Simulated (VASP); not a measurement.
Wanted: the native input for a VASP 6.6.1 run.

```
Task                   : single point
Functional             : PBE
Potentials or basis    : VASP PAW PBE potentials, release 64 (Al, Si, N)
Cutoff                 : 600 eV
k mesh                 : 4 × 4 × 3
Occupations            : gaussian, width 0.2 eV
Spin                   : no spin polarisation
Dipole correction      : no
Further INCAR settings : ALGO = Normal; EDIFF = 1e-06; NBANDS = 26
```

The structure of Al3Si2N3 lies in POSCAR:

```
Al3Si2N3
1.0
    3.9732199379      0.0000000000      0.0000000000
    0.0000000000      3.9732199379      0.0000000000
    0.0000000000      0.0000000000      6.3588365587
Al Si N
3 2 3
Direct
    0.5000000000      0.0000000000      0.7061956748
    0.0000000000      0.5000000000      0.7061956748
    0.5000000000      0.5000000000     -0.0000834896
    0.5000000000      0.0000000000      0.2865667432
    0.0000000000      0.5000000000      0.2865667432
    0.0000000000      0.0000000000      0.3130174446
    0.5000000000      0.0000000000      0.0069024694
    0.0000000000      0.5000000000      0.0069024694
```

The cell was generated, and may not be a known phase.

The input as run:

INCAR

```
SYSTEM = Al3Si2N3
PREC = Accurate
ENCUT = 600
EDIFF = 1E-6
ISMEAR = 0
SIGMA = 0.2
LREAL = .False.
LASPH = .True.
NELM = 120
ALGO = Normal
ISIF = 2
LWAVE = .False.
LCHARG = .False.
GGA = PE
NBANDS = 26
GGA_COMPAT = .False.
```

KPOINTS

```
regular mesh
0
Gamma
  4 4 3
  0 0 0
```

Potentials or basis: VASP PAW PBE potentials, release 64 (Al, Si, N).

Launch:

```bash
$ cat potpaw_PBE.64/Al/POTCAR potpaw_PBE.64/Si/POTCAR potpaw_PBE.64/N/POTCAR > POTCAR
$ mpirun -np 1 vasp_std > vasp.out
```

Results of the run:

```json
{
  "Pressure": "0.0 GPa",
  "Largest force": "0.022 eV/Å",
  "Band gap on the k mesh": "zero (bands 16 and 17 overlap by 1.03 eV)"
}
```

Caveat: the k points lie up to 0.40 Å⁻¹ apart, too coarse for converged energies and pressures of a metal.

Wall time 32 s on 1 thread of Intel Xeon 8481C (shared host), peak memory 0.23 GiB.
